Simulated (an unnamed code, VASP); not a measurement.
# One calculation of TiB, two programs

File INCAR:

```
SYSTEM = TiB
PREC = Accurate
ENCUT = 500
EDIFF = 1E-6
ISMEAR = 0
SIGMA = 0.1
LREAL = .FALSE.
LASPH = .TRUE.
NELM = 120
ALGO = Normal
ISIF = 2
LWAVE = .FALSE.
LCHARG = .FALSE.
GGA = PS
NBANDS = 23
GGA_COMPAT = .FALSE.
```

File KPOINTS:

```
regular mesh
0
G
  21 21 20
  0 0 0
```

File POSCAR:

```
TiB
1.0
    3.8296272382     -0.0000003720      0.0000000000
   -1.9148132969      3.3165546613      0.0000000000
    0.0000000000      0.0000000000      4.4130418007
Ti B
2 2
Direct
    0.0000000000      0.0000000000     -0.0625000000
    0.3333333333      0.6666666667      0.4375000000
    0.0000000000      0.0000000000      0.4375000000
    0.3333333333      0.6666666667      0.9375000000
```

Input for the unnamed code:

```yaml
crystal:
  lattice:
    - [3.8296272382, -3.72e-07, 0.0]
    - [-1.9148132969, 3.3165546613, 0.0]
    - [0.0, 0.0, 4.4130418007]
  atoms:
    - { symbol: Ti, position: [0.0, 0.0, -0.0625] }
    - { symbol: B, position: [0.0, 0.0, 0.4375] }
    - { symbol: Ti, position: [0.3333333333, 0.6666666667, 0.4375] }
    - { symbol: B, position: [0.3333333333, 0.6666666667, 0.9375] }
basis:
  ecutwfc: 420
kpoints:
  mp_grid: { grid: [21, 21, 20] }
hamiltonian:
  xc: pbesol
scf:
  occupations: { method: gaussian, width: 0.1 }
output:
  forces: true
  stress: true
  eigenvalues: true
```

Alike in both runs: task single point; functional PBEsol; k mesh 21 × 21 × 20; occupations gaussian, width 0.1 eV; no spin polarisation.

```csv
,VASP,unnamed code
version,VASP 6.6.1,unnamed code
potentials or method,"VASP PAW PBE potentials, release 64 (Ti_sv, B)","scalar-relativistic, plane waves, PAW"
plane-wave cutoff (eV),500,420
valence electrons in the cell,30,30
```

|  | VASP | unnamed code | unnamed code less VASP |
| --- | --- | --- | --- |
| gap on the k mesh at the Fermi level (eV) | none | none | - |
| pressure (GPa) | 0.0 | 0.0 | -0.05 |

VASP's potentials were made for PBE, not for PBEsol. A gap of «none» marks a metal or a gap that the smearing closes. The functional is the same, so the differences come from potentials, cutoffs and numerics.

Run times:

- unnamed code: 36 s of wall time on 1 thread of an Arm Neoverse V2, started by `dft run input.yaml --threads 1 --pin off --max-ram 2560MiB --backend cpu --events-out ev --progress --plain --runs-dir out`.

Each run was timed once on a shared host, so it is rough. A run may also have computed things that aren't shown. The unnamed code was a development build.
